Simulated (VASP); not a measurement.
# As in VASP: single point with PBE

Aim: the single point of As with PBE.

All numbers are computed with VASP 6.6.1; they aren't measurements. Logs are shortened: lines on timing, memory, paths and dates and some standing lists are left out, and cuts for length are marked.

## 1. The cell of the first run

The cell holds a sheet with vacuum, 2 atoms: a = 3.605 Å, b = 3.605 Å, c = 26.600 Å, α = 90.00°, β = 90.00°, γ = 120.00°.

## 2. Single point, PBE

File INCAR:

```
SYSTEM = As
ALGO     = Normal         ! electronic algorithm
DIPOL    = 0.5 0.5 0.289
EDIFF    = 1E-6           ! SCF threshold, eV
ENCUT    = 400            ! plane-wave cutoff, eV
GGA      = PE             ! functional
GGA_COMPAT= .False.      
IDIPOL   = 3            
ISIF     = 2              ! what is computed and relaxed
ISMEAR   = 0              ! smearing method
LASPH    = .True.         ! aspherical terms in the spheres
LCHARG   = .False.        ! write CHGCAR
LDIPOL   = .True.       
LREAL    = .False.        ! projectors in reciprocal space
LWAVE    = .False.        ! write WAVECAR
NBANDS   = 12             ! bands
NELM     = 120            ! most SCF steps
NELMDL   = -8           
PREC     = Accurate       ! precision mode
SIGMA    = 0.03           ! smearing width, eV
```

File KPOINTS:

```
k-points
0
Gamma
  12 12 1
  0 0 0
```

File POSCAR:

```
As
1.0
    3.6048451399      0.0000000000      0.0000000000
   -1.8024225700      3.1218874679      0.0000000000
    0.0000000000      0.0000000000     26.6000000028
As
2
Direct
    0.3333333333      0.6666666667      0.2633235159
    0.6666666667      0.3333333333      0.3156238525
```

Potentials or basis: VASP PAW PBE potentials, release 64 (As).

On the command line:

```bash
cat potpaw_PBE.64/As/POTCAR > POTCAR
mpirun -np 1 vasp_std > vasp.out
```

OUTCAR:

```text
SYSTEM = As
   EDIFF = 1E-6
   ENCUT = 400
   GGA = PE
   ISIF = 2
   ISMEAR = 0
   LASPH = .True.
   LREAL = .False.
   NELM = 120
   NELMDL = -8
   PREC = Accurate

 ion  position               nearest neighbor table
   1  0.333  0.667  0.263-   2 2.50   2 2.50   2 2.50
   2  0.667  0.333  0.316-   1 2.50   1 2.50   1 2.50

  LATTYP: Found a hexagonal cell.
 ALAT       =     3.6048451399
 C/A-ratio  =     7.3789577556

  Lattice vectors:

 A1 = (   3.6048451399,   0.0000000000,   0.0000000000)
 A2 = (  -1.8024225700,   3.1218874679,   0.0000000000)
 A3 = (   0.0000000000,   0.0000000000,  26.6000000028)

Analysis of symmetry for initial positions (statically):
=====================================================================
 Subroutine PRICEL returns:
 Original cell was already a primitive cell.

 Routine SETGRP: Setting up the symmetry group for a
 hexagonal supercell.

 Subroutine GETGRP returns: Found 12 space group operations
 (whereof  6 operations were pure point group operations)
 out of a pool of 24 trial point group operations.

The static configuration has the point symmetry C_3v.
 The point group associated with its full space group is D_3d.

Analysis of symmetry for dynamics (positions and initial velocities):
=====================================================================
 Subroutine PRICEL returns:
 Original cell was already a primitive cell.

 Routine SETGRP: Setting up the symmetry group for a
 hexagonal supercell.

 Subroutine GETGRP returns: Found 12 space group operations
 (whereof  6 operations were pure point group operations)
 out of a pool of 24 trial point group operations.

The dynamic configuration has the point symmetry C_3v.
 The point group associated with its full space group is D_3d.

 Subroutine INISYM returns: Found 12 space group operations
 (whereof  6 operations are pure point group operations),
 and found     1 'primitive' translations

----------------------------------------------------------------------------------------

                                     Primitive cell

  volume of cell :     299.3543

  direct lattice vectors                    reciprocal lattice vectors
     3.604845140  0.000000000  0.000000000     0.277404427  0.160159521  0.000000000
    -1.802422570  3.121887468  0.000000000     0.000000000  0.320319041  0.000000000
     0.000000000  0.000000000 26.600000003     0.000000000  0.000000000  0.037593985

  length of vectors
     3.604845140  3.604845140 26.600000003     0.320319041  0.320319041  0.037593985

  position of ions in fractional coordinates (direct lattice)
     0.333333333  0.666666667  0.263323516
     0.666666667  0.333333333  0.315623853

  ion indices of the primitive-cell ions
   primitive index   ion index
                 1           1
                 2           2

----------------------------------------------------------------------------------------

 KPOINTS: k-points

Automatic generation of k-mesh.
 Grid dimensions read from file:
 generate k-points for:   12   12    1

 Generating k-lattice:

  Cartesian coordinates                     Fractional coordinates (reciprocal lattice)
     0.023117036  0.013346627  0.000000000     0.083333333  0.000000000  0.000000000
     0.000000000  0.026693253  0.000000000     0.000000000  0.083333333  0.000000000
     0.000000000  0.000000000  0.037593985     0.000000000  0.000000000  1.000000000

  Length of vectors
     0.026693253  0.026693253  0.037593985

  Shift w.r.t. Gamma in fractional coordinates (k-lattice)
     0.000000000  0.000000000  0.000000000

 Subroutine IBZKPT returns following result:
 ===========================================

 Found     19 irreducible k-points:

 Following reciprocal coordinates:
            Coordinates               Weight
  0.000000  0.000000  0.000000      1.000000
  0.083333  0.000000  0.000000      6.000000
  0.166667  0.000000  0.000000      6.000000
  0.250000  0.000000  0.000000      6.000000
  0.333333  0.000000  0.000000      6.000000
  0.416667  0.000000  0.000000      6.000000
[... 11 lines left out ...]
  0.333333  0.250000  0.000000     12.000000
  0.333333  0.333333  0.000000      2.000000
   k-points           NKPTS =     19   k-points in BZ     NKDIM =     19   number of bands    NBANDS=     12
   number of dos      NEDOS =    301   number of ions     NIONS =      2
   total plane-waves  NPLWV = 103680
   dimension x,y,z NGX =    24 NGY =   24 NGZ =  180
   dimension x,y,z NGXF=    48 NGYF=   48 NGZF=  360
   ions per type =               2
   NGX,Y,Z   is equivalent  to a cutoff of  11.07, 11.07, 11.25 a.u.
   NGXF,Y,Z  is equivalent  to a cutoff of  22.14, 22.14, 22.50 a.u.
 SYSTEM =  As
   PREC   = accura    normal or accurate (medium, high low for compatibility)
   ISTART =      0    job   : 0-new  1-cont  2-samecut
   ICHARG =      2    charge: 1-file 2-atom 10-const
   ISPIN  =      1    spin polarized calculation?
   LNONCOLLINEAR =      F non collinear calculations
   LSORBIT =      F    spin-orbit coupling
   LASPH  =      T    aspherical Exc in radial PAW
   ENCUT  =  400.0 eV  29.40 Ry    5.42 a.u.   5.88  5.88 43.38*2*pi/ulx,y,z
   NELM   =    120;   NELMIN=  2; NELMDL= -8     # of ELM steps
   EDIFF  = 0.1E-05   stopping-criterion for ELM
   LREAL  =      F    real-space projection
   EDIFFG = 0.1E-04   stopping-criterion for IOM
   NSW    =      0    number of steps for IOM
   IBRION =     -1    ionic relax: 0-MD 1-quasi-New 2-CG
   NFREE  =      0    steps in history (QN), initial steepest desc. (CG)
   ISIF   =      2    stress and relaxation
   ISYM   =      2    0-nonsym 1-usesym 2-fastsym
   POTIM  = 0.5000    time-step for ionic-motion
   TEBEG  =    0.0;   TEEND  =   0.0 temperature during run
   PSTRESS=    0.0 pullay stress
   NELECT =      10.0000    total number of electrons
   NUPDOWN=      -1.0000    fix difference up-down
   EMIN   =  10.00;   EMAX   =-10.00  energy-range for DOS
   EFERMI =   0.00;   METHOD = LEGACY
   ISMEAR =     0;   SIGMA  =   0.03  broadening in eV -4-tet -1-fermi 0-gaus
   EFERMI_NEDOS =   21; number of points for ismear=-14 and -15
   IALGO  =     38    algorithm
   IMIX   =      4    mixing-type and parameters
     AMIX     =   0.40;   BMIX     =  1.00
     AMIX_MAG =   1.60;   BMIX_MAG =  1.00
  volume/ion in A,a.u.               =     149.68      1010.07
  Fermi-wavevector in a.u.,A,eV,Ry     =   0.527246  0.996350  3.782256  0.277988
  Thomas-Fermi vector in A             =   1.548319
   LORBIT       =      0    0 simple, 1 ext, 2 COOP (PROOUT), +10 PAW based schemes
   GGA     = PE    functional components
   LHFCALC =     F    Hartree Fock is set to
   AEXX    =    0.0000 exact exchange contribution
   IVDW    =     0    specifies the selected vdW correction
   LEPSILON=     F    determine dielectric tensor
   LRPA    =     F    only Hartree local field effects (RPA)
 non-spin polarized calculation
 Gauss-broadening in eV      SIGMA  =   0.03
  energy-cutoff  :      400.00
  volume of cell :      299.35
 maximum number of plane-waves:      5474
 NGX is ok and might be reduce to    24

 number of electron      10.0000000 magnetization

 dipolmoment           0.000000      0.000000     -0.000004 electrons x Angstroem

 number of electron       9.9999997 magnetization

 dipolmoment           0.000000      0.000000      0.000002 electrons x Angstroem

 Free energy of the ion-electron system (eV)
  ---------------------------------------------------
  ext. energy  EPLUGINS =         0.00000000
  ---------------------------------------------------
  free energy    TOTEN  =        -9.33312274 eV

  energy without entropy =       -9.33312274  energy(sigma->0) =       -9.33312274

 E-fermi :  -3.8050     XC(G=0):  -1.9800

 val. band max:       -3.9746269734   @ k =   0.0000   0.0000   0.0000
 cond. band min:      -2.3395181929   @ k =   0.3333   0.0000   0.0000
 fundamental gap:      1.6351087805
 Fermi energy:        -3.8050123831

 k-point     1 :       0.0000    0.0000    0.0000
  band No.  band energies     occupation
      1     -17.4416      2.00000
      2     -11.1113      2.00000
      3      -4.4908      2.00000
      4      -3.9746      2.00000
      5      -3.9746      2.00000
      6      -2.0277      0.00000
      7      -0.4625      0.00000
      8      -0.4625      0.00000
      9       0.8994      0.00000
     10       1.1464      0.00000
     11       1.5559      0.00000
     12       1.8449      0.00000

 k-point     2 :       0.0833    0.0000    0.0000
  band No.  band energies     occupation
      1     -17.3495      2.00000
      2     -11.0995      2.00000
      3      -4.8659      2.00000
      4      -4.4465      2.00000
      5      -4.1805      2.00000
      6      -1.4026      0.00000
      7      -0.5730      0.00000
      8      -0.2510      0.00000
      9       1.0293      0.00000
     10       1.2568      0.00000
     11       1.6631      0.00000
     12       1.9546      0.00000

 k-point     3 :       0.1667    0.0000    0.0000
  band No.  band energies     occupation
      1     -17.0758      2.00000
      2     -11.1125      2.00000
      3      -6.1792      2.00000
      4      -4.6374      2.00000
      5      -4.3522      2.00000
      6      -1.7051      0.00000
      7       0.1132      0.00000
      8       0.1665      0.00000
      9       1.3597      0.00000
     10       1.5920      0.00000
     11       1.9795      0.00000
     12       2.2743      0.00000
[... 211 lines left out ...]
 k-point    18 :       0.3333    0.2500    0.0000
  band No.  band energies     occupation
      1     -14.5271      2.00000
      2     -13.3057      2.00000
      3      -8.0965      2.00000
      4      -6.4042      2.00000
      5      -5.4952      2.00000
      6      -1.6917      0.00000
      7       0.1491      0.00000
      8       0.7178      0.00000
      9       3.7736      0.00000
     10       4.3969      0.00000
     11       4.6090      0.00000
     12       5.0798      0.00000

 k-point    19 :       0.3333    0.3333    0.0000
  band No.  band energies     occupation
      1     -13.9012      2.00000
      2     -13.9012      2.00000
      3      -8.3264      2.00000
      4      -5.9311      2.00000
      5      -5.9311      2.00000
      6      -1.9348      0.00000
      7       0.6249      0.00000
      8       0.6249      0.00000
      9       4.1238      0.00000
     10       4.9427      0.00000
     11       4.9427      0.00000
     12       5.7318      0.00000

------------------------ aborting loop because EDIFF is reached ----------------------------------------

 vacuum level on the upper side and lower side of the slab       (xc-potential included)        -0.007        -0.007

  FORCE on cell =-STRESS in cart. coord.  units (eV):
  Direction    XX          YY          ZZ          XY          YZ          ZX
  --------------------------------------------------------------------------------------
  -------------------------------------------------------------------------------------
  Total        0.0745543      0.0745543      0.1120013     -0.0000000     -0.0000000      0.0000000
  in kB        0.3990229      0.3990229      0.5994435     -0.0000000     -0.0000000      0.0000000
  external PRESSURE =       0.4658298 kB  Pullay stress =       0.0000000 kB

 VOLUME and BASIS-vectors are now :
 -----------------------------------------------------------------------------
  energy-cutoff  :      400.00
  volume of cell :      299.35
      direct lattice vectors                 reciprocal lattice vectors
     3.604845140  0.000000000  0.000000000     0.277404427  0.160159521  0.000000000
    -1.802422570  3.121887468  0.000000000     0.000000000  0.320319041  0.000000000
     0.000000000  0.000000000 26.600000003     0.000000000  0.000000000  0.037593985

 POSITION                                       TOTAL-FORCE (eV/Angst)
 -----------------------------------------------------------------------------------
     -0.00000      2.08126      7.00441         0.000000      0.000000     -0.085256
      1.80242      1.04063      8.39559        -0.000000      0.000000      0.085256
 -----------------------------------------------------------------------------------
    total drift:                                0.000000     -0.000000      0.000005

  FREE ENERGIE OF THE ION-ELECTRON SYSTEM (eV)
  ---------------------------------------------------
  free  energy   TOTEN  =        -9.3331227392 eV

  energy  without entropy=       -9.3331227392  energy(sigma->0) =       -9.33312274

 vacuum level on the upper side and lower side of the slab         1.407         1.407
```

It took 39 s on 1 thread of Intel Xeon 8481C, shared host; peak memory 0.3 GiB.

What came out:

```
Free energy            : -9.3331 eV
Largest force          : 0.085 eV/Å
Band gap on the k mesh : 1.64 eV (least direct gap 1.95 eV)
```

Forces on the atoms (eV/Å):
```
As   0.000  0.000 -0.085
As   0.000  0.000  0.085
```

Levels at points of the mesh, in eV from the valence-band top:
```csv
k point,band 2,band 3,band 4,band 5,band 6,band 7,band 8,band 9
"(0.00, 0.00, 0.00)",-7.14,-0.52,0.00,0.00,1.95,3.51,3.51,4.87
"(0.50, 0.00, 0.00)",-9.10,-3.38,-1.87,-1.54,1.98,3.18,4.55,6.31
```
